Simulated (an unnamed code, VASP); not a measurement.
## PbO: VASP beside the unnamed code

File POSCAR:

```
PbO
1.0
    0.0041704280      2.6065174968      2.6065174968
    2.6065174968      0.0041704280      2.6065174968
    2.6106879248      2.6106879248      0.0000000000
Pb O
1 1
Direct
    0.0000000000      0.0000000000      0.0000000000
    0.5000000000      0.5000000000      0.5000000000
```

The input INCAR.step1:

```
SYSTEM = PbO
ALGO = Normal
EDIFF = 1E-5
ENCUT = 520
GGA = PE
ISIF = 2
ISMEAR = 0
KPAR = 2
LASPH = .True.
LCHARG = .False.
LREAL = .False.
LWAVE = .True.
NBANDS = 17
NELM = 60
PREC = Accurate
SIGMA = 0.01
```

The input INCAR.step2:

```
SYSTEM = PbO
ALGO = Normal
EDIFF = 1E-6
ENCUT = 520
GGA = PE
HFSCREEN = 0.2079
ISIF = 2
ISMEAR = 0
ISTART = 1
KPAR = 2
LASPH = .True.
LCHARG = .False.
LHFCALC = .True.
LREAL = .False.
LWAVE = .False.
NBANDS = 17
NELM = 60
PREC = Accurate
PRECFOCK = Normal
SIGMA = 0.01
```

The input KPOINTS:

```
k-points
0
Gamma
  6 6 6
  0 0 0
```

Input for the unnamed code:

```yaml
crystal:
  lattice:
    - [0.004170428, 2.6065174968, 2.6065174968]
    - [2.6065174968, 0.004170428, 2.6065174968]
    - [2.6106879248, 2.6106879248, 0.0]
  atoms:
    - { symbol: Pb, position: [0.0, 0.0, 0.0] }
    - { symbol: O, position: [0.5, 0.5, 0.5] }
kpoints:
  mp_grid: { grid: [6, 6, 6] }
  band_path:
    path:
      - [0.0, 0.0, 0.0]
      - [0.5, 0.0, 0.5]
      - [0.625, 0.25, 0.625]
      - [0.375, 0.375, 0.75]
      - [0.5, 0.5, 0.5]
      - [0.5, 0.25, 0.75]
      - [0.5, 0.45, 0.55]
    npoints: 1
hamiltonian:
  xc: hse06
scf:
  occupations: { method: fixed }
  n_extra_bands: 4
output:
  forces: true
  stress: true
  eigenvalues: true
```

Change from the starting cell: shear xy strain +0.3%.

Alike in both runs: task single point; functional HSE06; k mesh 6 × 6 × 6; no spin polarisation.

```csv
,VASP,unnamed code
version,VASP 6.6.1,unnamed code
potentials or method,"VASP PAW PBE potentials, release 64 (Pb_d, O)","plane waves, PAW"
plane-wave cutoff (eV),520,420
occupations,"gaussian, width 0.01 eV",fixed
valence electrons in the cell,20,20
```

```csv
,VASP,unnamed code,unnamed code less VASP
gap on the k mesh at the Fermi level (eV),0.08,0.08,+0.001
pressure (GPa),-0.4,-0.4,0.00
"traceless stress, the component that is largest in VASP (GPa)",-0.11,-0.11,+0.005
```

The unnamed code's warnings: metallic iterate, stress exchange threshold loose, stress scf threshold loose.

Spin-orbit coupling is off throughout.

Run times:

- unnamed code: 81 s of wall time on 4 threads (processor not recorded), started by `dft run input.yaml --threads 4 --pin off --max-ram 3686MiB --backend cpu --events-out ev --progress --plain --runs-dir out`.

Each run was timed once on a shared host, so it is rough. A time includes anything else that the run computed. The unnamed code was a development build.
